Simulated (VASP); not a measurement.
TePb: elastic constants with r2SCAN

TePb:

```
CELL_PARAMETERS angstrom
0.00000 3.24368 3.24368
3.24368 0.00000 3.24368
3.24368 3.24368 0.00000
ATOMIC_POSITIONS crystal
Te 0.50000 0.50000 0.50000
Pb 0.00000 0.00000 0.00000
```

```
Program                   : VASP 6.6.1
Task                      : elastic constants
Functional                : r2SCAN
Potentials or basis       : VASP PAW PBE potentials, release 64 (Te, Pb_d)
Cutoff                    : 600 eV
k mesh                    : 6 × 6 × 6
Occupations               : gaussian, width 0.01 eV
Spin                      : no spin polarisation
Dipole correction         : no
Ions in elastic constants : relaxed
Further INCAR settings    : ALGO = Normal; EDIFF = 1e-08; NBANDS = 17; IBRION = 6; POTIM = 0.015; NSW = 1; ISIF = 3
```

The elastic constants C11, C12, C44 are 127, 7, 15 GPa and the voigt bulk modulus is 47 GPa. The highest phonon frequency at Γ, LO-TO splitting left out is 26 cm⁻¹.

Phonon frequencies in cm⁻¹ (negative: imaginary):
```csv
q point,frequencies
"(0.000, 0.000, 0.000)",0 0 0 26 26 26
```

Elastic tensor in Voigt notation (GPa, in the Cartesian axes of the cell as first typed):
```
127   7   7   0   0   0
  7 127   7   0   0   0
  7   7 127   0   0   0
  0   0   0  15   0   0
  0   0   0   0  15   0
  0   0   0   0   0  15
```

Clamped-ion elastic tensor (GPa):
```
127   7   7   0   0   0
  7 127   7   0   0   0
  7   7 127   0   0   0
  0   0   0  15   0   0
  0   0   0   0  15   0
  0   0   0   0   0  15
```

Run time: 100 min on 1 thread of Oxide Virtual Turin-like Processor, with other jobs on the host, peak memory 0.37 GiB.

Note on the elastic constants: the cell is under a pressure of 1.0 GPa, the mean of the first three numbers on OUTCAR's first "in kB" line. By convention, VASP's IBRION = 6 tables give the curvature of the energy in logarithmic strain, while the moduli and stability follow from the slopes of stress against strain. In a stressed cell the two differ by the pressure in the nine constants of the upper-left block (C11, C12, …, C33). So 1.0 GPa was added to those nine, and the others, such as C44, are unchanged. That makes C11 127 GPa in place of 126, and the Voigt bulk modulus 47 GPa in place of 46.

Caveat: the cell is under stress, which shifts elastic constants; the PAW data sets were made with another functional, which shifts forces and pressure a little.
